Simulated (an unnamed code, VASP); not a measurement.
## Si2W: VASP beside the unnamed code

```
Si W
1.0
    -1.60690    1.60690    3.91495
     1.60690   -1.60690    3.91495
     1.60690    1.60690   -3.91495
Si W
2 1
Cartesian
  0.0000 0.0000 2.6180
  0.0000 0.0000 5.2119
  0.0000 0.0000 0.0000
```

Alike in both runs: functional PBE; k mesh 18 × 18 × 18; occupations gaussian, width 0.05 eV; no spin polarisation.

The unnamed code relaxed the structure, and its values are those at the end. VASP's run is a single point on that final structure, the one shown.

|  | VASP | unnamed code |
| --- | --- | --- |
| version | VASP 6.6.1 | unnamed code |
| potentials or method | VASP PAW PBE potentials, release 64 (Si, W_sv) | scalar-relativistic, plane waves, PAW |
| plane-wave cutoff (eV) | 520 | 420 |
| valence electrons in the cell | 22 | 22 |

The unnamed code gave:

```
gap on the k mesh at the Fermi level (eV) : none
pressure (GPa)                            : 3.2
rms of the force components (eV/Å)        : 0.002
```

Estimate VASP's values.

gap on the k mesh at the Fermi level (eV): none; pressure (GPa): 3.3; rms of the force components (eV/Å): 0.003.

A gap of «none» marks a metal or a gap that the smearing closes. The unnamed code's warnings: stress scf threshold loose.

Spin-orbit coupling is off throughout.

Cost of the runs:

|  | VASP | unnamed code |
| --- | --- | --- |
| wall time | not given | 12 s |
| run on | 1 core | 1 thread |
| processor | Intel Xeon 6975P-C (Granite Rapids) | AMD EPYC 9R45 (Zen 5) |
| launch command | `mpirun -np 1 vasp_std > vasp.out` | `dft run input.yaml --threads 1 --pin off --max-ram 2560MiB --backend cpu --events-out ev --progress --plain --runs-dir out` |

Each time is that of a single run on a shared host, so it is rough. The unnamed code's time covers its whole relaxation, of 2 steps. The unnamed code was a development build. These times show the scale of the cost.
